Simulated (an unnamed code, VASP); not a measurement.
One calculation of V, two programs

INCAR

```
ALGO = Normal ; EDIFF = 1E-7
ENCUT = 520 ; GGA = PS
ISIF = 2 ; ISMEAR = -1
ISPIN = 2 ; LASPH = T
LCHARG = T ; LELF = T
LMAXMIX = 4 ; LORBIT = 11
LREAL = F ; LVHAR = T
LWAVE = F ; MAGMOM = 1.5
NBANDS = 16 ; NELM = 150
PREC = Accurate ; SIGMA = 0.03
```

Contents of KPOINTS:

```
k-points
0
Gamma
  19 19 19
```

Contents of POSCAR:

```
V
1.0
   -1.5426742003      1.5426742003      1.5426742003
    1.5426742003     -1.5426742003      1.5426742003
    1.5426742003      1.5426742003     -1.5426742003
V
1
Direct
    0.0000000000      0.0000000000      0.0000000000
```

Input for the unnamed code:

```yaml
crystal:
  lattice:
    - [-1.5426742003, 1.5426742003, 1.5426742003]
    - [1.5426742003, -1.5426742003, 1.5426742003]
    - [1.5426742003, 1.5426742003, -1.5426742003]
  atoms:
    - { symbol: V, position: [0.0, 0.0, 0.0], spin: 1.5 }
magnetization:
  spin_polarized: true
kpoints:
  mp_grid: { grid: [19, 19, 19] }
  band_path:
    path:
      - [0.0, 0.0, 0.0]
      - [0.5, -0.5, 0.5]
      - [0.0, 0.0, 0.5]
      - [0.0, 0.0, 0.0]
      - [0.25, 0.25, 0.25]
      - [0.5, -0.5, 0.5]
      - [0.25, 0.25, 0.25]
      - [0.0, 0.0, 0.5]
    npoints: 5
scf:
  occupations: { method: fermi_dirac, width: 0.03 }
hamiltonian:
  xc: pbesol
  pseudopotentials: { kind: all_electron, lapw: { basis_error: 0.001 } }
output:
  forces: true
  stress: true
  eigenvalues: true
```

Change from the starting cell: volume scaled by 1.06.

Alike in both runs: task single point; functional PBEsol; k mesh 19 × 19 × 19; occupations fermi-dirac, width 0.03 eV; collinear spin.

|  | VASP | unnamed code |
| --- | --- | --- |
| version | VASP 6.6.1 | unnamed code |
| potentials or method | VASP PAW PBE potentials, release 64 (V_sv), cutoff 520 eV | all-electron LAPW, scalar-relativistic |

```tsv
	VASP	unnamed code	unnamed code less VASP
pressure (GPa)	-19.4	-19.6	-0.19
net moment per atom (μB)	0.00	0.00	0.000
```

VASP's potentials were made for PBE, not for PBEsol. The unnamed code ran all-electron here, and VASP with PAW potentials. The unnamed code's warnings: seeded moment not kept.

Run times:

- unnamed code: 31 s of wall time on 1 thread of an Arm Neoverse V1, started by `dft run input.yaml --threads 1 --pin off --max-ram 3072MiB --backend cpu --events-out ev --progress --plain --runs-dir out`.

Each time is that of a single run on a host shared with other jobs, which can slow it. A time includes anything else that the run computed. The unnamed code was a development build. These times show the scale of the cost.
